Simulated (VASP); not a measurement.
Ga2SbP:

```xyz
4
Lattice="2.0502 1.1837 6.7119 -2.0502 1.1837 6.7119 0.0000 -2.3674 6.7119" Properties=species:S:1:pos:R:3 pbc="T T T"
P     0.0000    0.0000    0.0062
Sb    0.0000    0.0000   10.0760
Ga    0.0000    0.0000   12.7254
Ga    0.0000    0.0000    2.3619
```

Base run:

* Program: VASP 6.6.1
* Functional: PBE
* Potentials or basis: VASP PAW PBE potentials, release 64 (P, Sb, Ga_d)
* Cutoff: 500 eV
* k mesh: 6 × 6 × 6
* Occupations: fermi-dirac, width 0.02 eV
* Spin: no spin polarisation

Its results: band gap on the k mesh zero (bands 18 and 19 overlap by 0.09 eV); pressure 2.3 GPa; largest force 0.108 eV/Å.

Question: The run is repeated on the same cell with these changes: functional from PBE to PBEsol. What comes out?

Answer: Band gap on the k mesh zero (bands 18 and 19 overlap by 0.10 eV); pressure -0.5 GPa; largest force 0.089 eV/Å.

PBEsol binds more tightly than PBE, so the same cell stands under less pressure.

Caveats: semilocal functionals underestimate gaps, and a narrow one can read as zero; spin-orbit coupling is left out, which moves the levels of the heavy elements; the PAW data sets were made with another functional, which shifts forces and pressure a little (at least some runs).

Wall times with 4 atoms in the input: PBE single point, 4.6 min on one MPI rank of Intel Xeon (Emerald Rapids); PBEsol single point, 5.2 min on one MPI rank of Intel Xeon 8481C. Launch command: `mpirun -np 1 vasp_std > vasp.out`. This isn't a like-for-like benchmark. The hosts were shared with other jobs.
